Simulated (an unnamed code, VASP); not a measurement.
# Two plane-wave programs on NiO2

The input INCAR:

```
SYSTEM = NiO2
PREC = Accurate
ENCUT = 700
EDIFF = 1E-6
ISMEAR = 0
SIGMA = 0.05
LREAL = .FALSE.
LASPH = .TRUE.
NELM = 120
ALGO = Normal
ISIF = 2
LWAVE = .FALSE.
LCHARG = .FALSE.
GGA = PS
NBANDS = 22
GGA_COMPAT = .FALSE.
```

Contents of KPOINTS:

```
Automatic mesh
0
G
  12 12 6
  0 0 0
```

File POSCAR:

```
NiO2
1.0
    2.6974517026      0.0000000000      0.0000000000
   -1.3487258513      2.3360616999      0.0000000000
    0.0000000000      0.0000000000      5.1989816428
Ni O
1 2
Direct
    0.0000000000      0.0000000000      0.5000000000
    0.6666666667      0.3333333333      0.6912080179
    0.3333333333      0.6666666667      0.3087919821
```

Input for the unnamed code:

```yaml
crystal:
  lattice:
    - [2.6974517026, 0.0, 0.0]
    - [-1.3487258513, 2.3360616999, 0.0]
    - [0.0, 0.0, 5.1989816428]
  atoms:
    - { symbol: Ni, position: [0.0, 0.0, 0.5] }
    - { symbol: O, position: [0.6666666667, 0.3333333333, 0.6912080179] }
    - { symbol: O, position: [0.3333333333, 0.6666666667, 0.3087919821] }
basis:
  ecutwfc: 420
kpoints:
  mp_grid: { grid: [12, 12, 6] }
hamiltonian:
  xc: pbesol
scf:
  occupations: { method: gaussian, width: 0.05 }
output:
  forces: true
  stress: true
  eigenvalues: true
```

Alike in both runs: task single point; functional PBEsol; k mesh 12 × 12 × 6; occupations gaussian, width 0.05 eV; no spin polarisation.

|  | VASP | unnamed code |
| --- | --- | --- |
| version | VASP 6.6.1 | unnamed code |
| potentials or method | VASP PAW PBE potentials, release 64 (Ni_sv_GW, O) | scalar-relativistic, plane waves, PAW |
| plane-wave cutoff (eV) | 700 | 420 |
| valence electrons in the cell | 30 | 30 |

|  | VASP | unnamed code | unnamed code less VASP |
| --- | --- | --- | --- |
| gap on the k mesh at the Fermi level (eV) | 1.23 | 1.24 | +0.009 |
| least direct gap on the mesh (eV) | 1.38 | 1.39 | +0.008 |
| pressure (GPa) | 5.5 | 5.4 | -0.08 |
| traceless stress, the component that is largest in VASP (GPa) | -9.64 | -9.25 | +0.382 |
| rms of the force components (eV/Å) | 0.159 | 0.186 | +0.0263 |

VASP's potentials were made for PBE, not for PBEsol. Atom by atom the forces differ by 0.026 eV/Å (rms over components).

Run times:

- unnamed code: 2 s of wall time on 1 thread of an Intel Xeon 6975P-C (Granite Rapids), started by `dft run input.yaml --threads 1 --pin off --max-ram 2560MiB --backend cpu --events-out ev --progress --plain --runs-dir out`.

Each time is that of a single run on a host shared with other jobs, which can slow it. A time includes anything else that the run computed. The unnamed code was a development build. These times show the scale of the cost.
